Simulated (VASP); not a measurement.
Here is a VASP 6.6.1 calculation.

INCAR

```
  PREC = Accurate
  ENCUT = 520
  EDIFF = 1E-7
  ISMEAR = -1
  SIGMA = 0.05
  LREAL = F
  LASPH = T
  NELM = 100
  ALGO = Normal
  ISIF = 2
  LWAVE = F
  LCHARG = F
  GGA = PE
  NBANDS = 14
```

Contents of KPOINTS:

```
Automatic mesh
0
Gamma
  15 15 15
```

POSCAR

```
CoSi
1.0
    0.0000000000      2.2756058916      2.2756058916
    2.2756058916      0.0000000000      2.2756058916
    2.2756058916      2.2756058916      0.0000000000
Co Si
1 1
Direct
    0.0000000000      0.0000000000      0.0000000000
    0.5000000000      0.5000000000      0.5000000000
```

Potentials or basis: VASP PAW PBE potentials, release 64 (Co, Si).

Run with:

```sh
$ cat potpaw_PBE.64/Co/POTCAR potpaw_PBE.64/Si/POTCAR > POTCAR
$ mpirun -np 1 vasp_std > vasp.out
```

(1) What does it give for the pressure?

(2) Estimate the band gap on the k mesh.

## Answers

(1) 13.7 GPa.

(2) zero (an odd number of electrons rules out a gap without spin polarisation).

Caveat: the cell stands under pressure; the run has no spin polarisation.

Run time: the PBE single point behind this (2 atoms in its input) took 46 s of wall time on one MPI rank of Intel Xeon 8259CL. The host was shared with other jobs.
